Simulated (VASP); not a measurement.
# Ge16F (a cell with a defect) in VASP: single point with LDA

Aim: the single point of Ge16F (a cell with a defect) with LDA.

All numbers are computed with VASP 6.6.1; they aren't measurements. Logs are shortened: lines on timing, memory, paths and dates and some standing lists are left out, and cuts for length are marked.

### Step 1. The cell of the first run

The cell holds a defect, 17 atoms: a = 8.004 Å, b = 8.004 Å, c = 8.004 Å, α = 60.00°, β = 60.00°, γ = 60.00°.

### Step 2. Single point, LDA

The input, INCAR:

```
PREC = Accurate ; ENCUT = 520
EDIFF = 1E-7 ; ISMEAR = -1
SIGMA = 0.15 ; LREAL = Auto
LASPH = True ; NELM = 80
ALGO = Normal ; ISIF = 2
LWAVE = False ; LCHARG = False
GGA = CA ; NBANDS = 130
```

The input, KPOINTS:

```
regular mesh
0
Gamma
  2 2 2
```

The input, POSCAR:

```
Ge16F
1.0
    0.0000000000      5.6600000000      5.6600000000
    5.6600000000      0.0000000000      5.6600000000
    5.6600000000      5.6600000000      0.0000000000
Ge F
16 1
Direct
    0.0114310954      0.0005653710     -0.0040989399
    0.1293109541      0.0692049470      0.1638515901
   -0.0020494700      0.0359187279      0.5203710247
    0.1630123675      0.1603268551      0.6253621908
   -0.0105388693      0.5024293286      0.0196378092
    0.1269787986      0.6311484099      0.1004416961
    0.0312632509      0.5326236749      0.4834363958
    0.1250795053      0.6603975265      0.6263515901
    0.4932420495     -0.0400795053     -0.0004858657
    0.6438250883      0.0894081272      0.1037190813
    0.5361130742     -0.0172084806      0.4827208481
    0.6310600707      0.1136925795      0.6353886926
    0.5067844523      0.4884805654     -0.0281625442
    0.6236219081      0.6019611307      0.1230918728
    0.4942756184      0.4884982332      0.5034982332
    0.6554505300      0.6211042403      0.5943551237
   -0.0578798587      0.3701943463      0.3429858657
```

Potentials or basis: VASP PAW LDA potentials, release 64 (Ge_d, F).

Started as:

```sh
$ cat potpaw_LDA.64/Ge_d/POTCAR potpaw_LDA.64/F/POTCAR > POTCAR
$ mpirun -np 1 vasp_std > vasp.out
```

OUTCAR:

```text
PREC = Accurate
   ENCUT = 520
   EDIFF = 1E-7
   ISMEAR = -1
   LREAL = Auto
   LASPH = True
   NELM = 80
   ISIF = 2
   GGA = CA

 ion  position               nearest neighbor table
   1  0.011  0.001  0.996-   2 2.35   6 2.42  10 2.43   4 2.46
   2  0.129  0.069  0.164-   1 2.35   9 2.40   3 2.42   5 2.83
   3  0.998  0.036  0.520-  17 2.24   2 2.42  12 2.43   8 2.46   4 2.59
   4  0.163  0.160  0.625-   7 2.44   1 2.46  11 2.49   3 2.59
   5  0.989  0.502  0.020-  17 2.15   6 2.28  14 2.41   8 2.58   2 2.83
   6  0.127  0.631  0.100-   5 2.28   1 2.42  13 2.49   7 2.54
   7  0.031  0.533  0.483-   8 2.39   4 2.44  16 2.48   6 2.54
   8  0.125  0.660  0.626-   7 2.39  15 2.44   3 2.46   5 2.58
   9  0.493  0.960  1.000-  14 2.34   2 2.40  12 2.40  10 2.52
  10  0.644  0.089  0.104-   1 2.43  11 2.49   9 2.52  13 2.61
  11  0.536  0.983  0.483-  16 2.37  12 2.48  10 2.49   4 2.49
  12  0.631  0.114  0.635-   9 2.40   3 2.43  15 2.45  11 2.48
  13  0.507  0.488  0.972-  16 2.48   6 2.49  14 2.50  10 2.61
  14  0.624  0.602  0.123-   9 2.34   5 2.41  15 2.49  13 2.50
  15  0.494  0.488  0.503-   8 2.44  12 2.45  14 2.49  16 2.53
  16  0.655  0.621  0.594-  11 2.37  13 2.48   7 2.48  15 2.53
  17  0.942  0.370  0.343-   5 2.15   3 2.24

  LATTYP: Found a face centered cubic cell.
 ALAT       =    11.3200000000

  Lattice vectors:

 A1 = (   0.0000000000,   5.6600000000,   5.6600000000)
 A2 = (   5.6600000000,   0.0000000000,   5.6600000000)
 A3 = (   5.6600000000,   5.6600000000,   0.0000000000)

Analysis of symmetry for initial positions (statically):
=====================================================================
 Subroutine PRICEL returns:
 Original cell was already a primitive cell.

 Routine SETGRP: Setting up the symmetry group for a
 face centered cubic supercell.

 Subroutine GETGRP returns: Found  1 space group operations
 (whereof  1 operations were pure point group operations)
 out of a pool of 48 trial point group operations.

The static configuration has the point symmetry C_1 .

Analysis of symmetry for dynamics (positions and initial velocities):
=====================================================================
 Subroutine PRICEL returns:
 Original cell was already a primitive cell.

 Routine SETGRP: Setting up the symmetry group for a
[... 119 lines left out ...]
   EDIFF  = 0.1E-06   stopping-criterion for ELM
   LREAL  =      T    real-space projection
   EDIFFG = 0.1E-05   stopping-criterion for IOM
   NSW    =      0    number of steps for IOM
   IBRION =     -1    ionic relax: 0-MD 1-quasi-New 2-CG
   NFREE  =      0    steps in history (QN), initial steepest desc. (CG)
   ISIF   =      2    stress and relaxation
   ISYM   =      2    0-nonsym 1-usesym 2-fastsym
   POTIM  = 0.5000    time-step for ionic-motion
   TEBEG  =    0.0;   TEEND  =   0.0 temperature during run
   PSTRESS=    0.0 pullay stress
   NELECT =     231.0000    total number of electrons
   NUPDOWN=      -1.0000    fix difference up-down
   EMIN   =  10.00;   EMAX   =-10.00  energy-range for DOS
   EFERMI =   0.00;   METHOD = LEGACY
   ISMEAR =    -1;   SIGMA  =   0.15  broadening in eV -4-tet -1-fermi 0-gaus
   EFERMI_NEDOS =   21; number of points for ismear=-14 and -15
   IALGO  =     38    algorithm
   IMIX   =      4    mixing-type and parameters
     AMIX     =   0.40;   BMIX     =  1.00
     AMIX_MAG =   1.60;   BMIX_MAG =  1.00
  volume/ion in A,a.u.               =      21.33       143.96
  Fermi-wavevector in a.u.,A,eV,Ry     =   1.408594  2.661856 26.995810  1.984136
  Thomas-Fermi vector in A             =   2.530736
   LORBIT       =      0    0 simple, 1 ext, 2 COOP (PROOUT), +10 PAW based schemes
   GGA     = CA    functional components
   LHFCALC =     F    Hartree Fock is set to
   AEXX    =    0.0000 exact exchange contribution
   IVDW    =     0    specifies the selected vdW correction
   LEPSILON=     F    determine dielectric tensor
   LRPA    =     F    only Hartree local field effects (RPA)
 non-spin polarized calculation
  energy-cutoff  :      520.00
  volume of cell :      362.64
 maximum number of plane-waves:      9841
 NGX is ok and might be reduce to    60

 number of electron     230.9999985 magnetization

 Free energy of the ion-electron system (eV)
  ---------------------------------------------------
  ext. energy  EPLUGINS =         0.00000000
  ---------------------------------------------------
  free energy    TOTEN  =       -84.17266163 eV

  energy without entropy =      -83.83671690  energy(sigma->0) =      -84.00468927

 E-fermi :   4.5897     XC(G=0): -10.4367

 val. band max:        4.5852902042   @ k =   0.0000   0.0000   0.5000
 cond. band min:       4.6188862749   @ k =   0.5000   0.0000   0.0000
 fundamental gap:      0.0335960707
 Fermi energy:         4.5897359159

 k-point     1 :       0.0000    0.0000    0.0000
  band No.  band energies     occupation
      1     -20.2736      2.00000
      2     -20.2602      2.00000
      3     -20.2542      2.00000
      4     -20.2419      2.00000
      5     -20.2274      2.00000
      6     -20.2217      2.00000
[... 1029 lines left out ...]
    126       8.7597      0.00000
    127       8.8640      0.00000
 [bands above 127 left out]

------------------------ aborting loop because EDIFF is reached ----------------------------------------

  FORCE on cell =-STRESS in cart. coord.  units (eV):
  Direction    XX          YY          ZZ          XY          YZ          ZX
  --------------------------------------------------------------------------------------
  -------------------------------------------------------------------------------------
  Total        2.4691455      1.3022739      1.0748221     -0.6210140      0.8116662      1.8967791
  in kB       10.9088248      5.7535200      4.7486252     -2.7436749      3.5859872      8.3800778
  external PRESSURE =       7.1369900 kB  Pullay stress =       0.0000000 kB

 VOLUME and BASIS-vectors are now :
 -----------------------------------------------------------------------------
  energy-cutoff  :      520.00
  volume of cell :      362.64
      direct lattice vectors                 reciprocal lattice vectors
     0.000000000  5.660000000  5.660000000    -0.088339223  0.088339223  0.088339223
     5.660000000  0.000000000  5.660000000     0.088339223 -0.088339223  0.088339223
     5.660000000  5.660000000  0.000000000     0.088339223  0.088339223 -0.088339223

 POSITION                                       TOTAL-FORCE (eV/Angst)
 -----------------------------------------------------------------------------------
      5.64000      5.70150      0.06790        -0.462697     -0.388020      0.027948
      1.31910      1.65930      1.12360         0.586422     -0.679787      0.946101
      3.14860      8.59370      5.85170         0.473127      0.579709      0.508169
      4.44700      4.46220      1.83010        -0.714281     -0.160422     -0.736598
      2.95490      5.71150      8.44410        -1.565201     -0.332228     -1.163813
      4.14080      1.28720      4.29100         0.731420      1.389286      1.310754
[... 9 lines left out ...]
      6.87950      7.07390      7.22530        -0.165087      0.329476     -0.725708
      4.03660      7.27370      7.42770        -0.031605     -0.087361     -0.587564
 -----------------------------------------------------------------------------------
    total drift:                               -0.002516      0.000256     -0.000068

  FREE ENERGIE OF THE ION-ELECTRON SYSTEM (eV)
  ---------------------------------------------------
  free  energy   TOTEN  =       -84.1726616346 eV

  energy  without entropy=      -83.8367169020  energy(sigma->0) =      -84.00468927
```

OSZICAR:

```text
N       E                     dE             d eps       ncg     rms          rms(c)
DAV:   1     0.394192072769E+04    0.39419E+04   -0.95613E+04  2320   0.488E+03
DAV:   2     0.827188626400E+03   -0.31147E+04   -0.30349E+04  2080   0.125E+03
[... 11 lines left out ...]
DAV:  14    -0.841726662942E+02   -0.24855E-04   -0.38095E-04  2280   0.266E-01    0.239E-02
DAV:  15    -0.841726591446E+02    0.71495E-05   -0.53036E-05  2720   0.188E-01    0.133E-02
DAV:  16    -0.841726609262E+02   -0.17816E-05   -0.34513E-05  3168   0.646E-02    0.861E-03
DAV:  17    -0.841726618577E+02   -0.93148E-06   -0.21685E-05  2464   0.426E-02    0.435E-03
DAV:  18    -0.841726616190E+02    0.23871E-06   -0.26566E-06  2568   0.402E-02    0.154E-03
DAV:  19    -0.841726616346E+02   -0.15636E-07   -0.71546E-07  2600   0.155E-02
   1 F= -.84172662E+02 E0= -.84004689E+02  d E =-.335945E+00
```

stdout:

```text
POSCAR found type information on POSCAR GeF
 POSCAR found :  2 types and      17 ions
 scaLAPACK will be used
 LDA part: xc-table for (Slater(with rela. corr.)+CA(PZ))
 , standard interpolation
 POSCAR, INCAR and KPOINTS ok, starting setup
 FFT: planning ... GRIDC
 FFT: planning ... GRID_SOFT
 FFT: planning ... GRID
 WAVECAR not read
 entering main loop
```

Wall time 25 min (1 thread of Oxide Virtual Turin-like, shared host); peak memory 0.48 GiB.

Results:

| Quantity | Value |
| --- | --- |
| Free energy | -84.1727 eV |
| Pressure | 0.7 GPa |
| Largest force | 2.045 eV/Å |
| Band gap on the k mesh | zero (an odd number of electrons rules out a gap without spin polarisation) |

Forces on the atoms (eV/Å):
```
Ge  -0.463 -0.388  0.028
Ge   0.586 -0.680  0.946
Ge   0.473  0.580  0.508
Ge  -0.714 -0.160 -0.737
Ge  -1.565 -0.332 -1.164
Ge   0.731  1.389  1.311
Ge  -0.291 -0.609 -0.243
Ge  -0.019  0.527 -0.260
Ge   0.712  0.160  0.726
Ge   0.944 -0.548  0.216
Ge   0.591 -0.515  0.346
Ge  -0.332 -0.508  0.060
Ge  -0.142  0.481 -0.196
Ge  -0.540  0.243 -0.855
Ge   0.224  0.120  0.627
Ge  -0.165  0.329 -0.726
F   -0.032 -0.087 -0.588
```

Stress tensor (GPa, compression positive):
```
 1.09 -0.27  0.84
-0.27  0.58  0.36
 0.84  0.36  0.47
```

Levels at points of the mesh, in eV from the Fermi level:
| k point | band 114 | band 115 | band 116 | band 117 | band 118 | band 119 |
| --- | --- | --- | --- | --- | --- | --- |
| (0.00, 0.00, 0.00) | -0.07 | 0.06 | 0.07 | 0.26 | 0.28 | 0.34 |
| (0.50, 0.00, 0.00) | -0.59 | -0.33 | 0.03 | 0.77 | 0.88 | 1.27 |
| (0.00, 0.50, 0.00) | -0.73 | -0.51 | -0.10 | 0.64 | 0.84 | 1.14 |
| (0.00, 0.00, 0.50) | -0.56 | -0.43 | 0.00 | 0.72 | 0.89 | 1.11 |
| (0.50, 0.50, 0.50) | -0.52 | -0.43 | 0.20 | 0.66 | 0.79 | 1.11 |
| (0.50, 0.50, 0.00) | -0.97 | -0.88 | -0.57 | 1.15 | 1.32 | 2.04 |
| (0.00, 0.50, 0.50) | -1.11 | -0.91 | -0.11 | 1.15 | 1.25 | 1.94 |
| (0.50, 0.00, 0.50) | -0.98 | -0.74 | -0.64 | 1.19 | 1.50 | 2.02 |

Caveat: the k points lie up to 0.48 Å⁻¹ apart, too coarse for converged energies and pressures of a metal; an odd number of electrons without spin polarisation forces a metal; a magnetic or distorted state may lie lower.

The gap in the log of VASP goes by the Fermi energy; the results here count the filled bands.